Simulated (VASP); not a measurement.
Write the native input for VASP 6.6.1 that does the following.

```
Task                   : single point
Functional             : PBEsol
Potentials or basis    : VASP PAW PBE potentials, release 64 (Al)
Cutoff                 : 500 eV
k mesh                 : 18 × 18 × 18
Occupations            : fermi-dirac, width 0.1 eV
Spin                   : no spin polarisation
Dipole correction      : no
Further INCAR settings : ALGO = Normal; EDIFF = 1e-06; NBANDS = 8
```

The structure of Al lies in POSCAR:

```
Al
1.0
   -1.5912190000      1.5912190000      1.5912190000
    1.5912190000     -1.5912190000      1.5912190000
    1.5912190000      1.5912190000     -1.5912190000
Al
1
Direct
    0.0000000000      0.0000000000      0.0000000000
```

This isn't the form of Al at room conditions, which is fcc.

These files were run (other wordings do the same):

INCAR

```
ALGO = Normal
EDIFF = 1E-6
ENCUT = 500
GGA = PS
GGA_COMPAT = F
ISIF = 2
ISMEAR = -1
LASPH = T
LCHARG = F
LREAL = F
LWAVE = F
NBANDS = 8
NELM = 120
PREC = Accurate
SIGMA = 0.1
```

KPOINTS

```
k-points
0
Gamma
  18 18 18
```

Potentials or basis: VASP PAW PBE potentials, release 64 (Al).

Launch:

```console
$ cat potpaw_PBE.64/Al/POTCAR > POTCAR
$ mpirun -np 1 vasp_std > vasp.out
```

It gave:

| Item | Value |
| --- | --- |
| Pressure | 2.3 GPa |
| Band gap on the k mesh | zero (an odd number of electrons rules out a gap without spin polarisation) |

Caveat: the PAW data sets were made with another functional, which shifts forces and pressure a little.

It took 16 s on 1 thread of Intel(R) Xeon(R) Processor (Emerald Rapids) (shared host), peak memory 0.13 GiB.
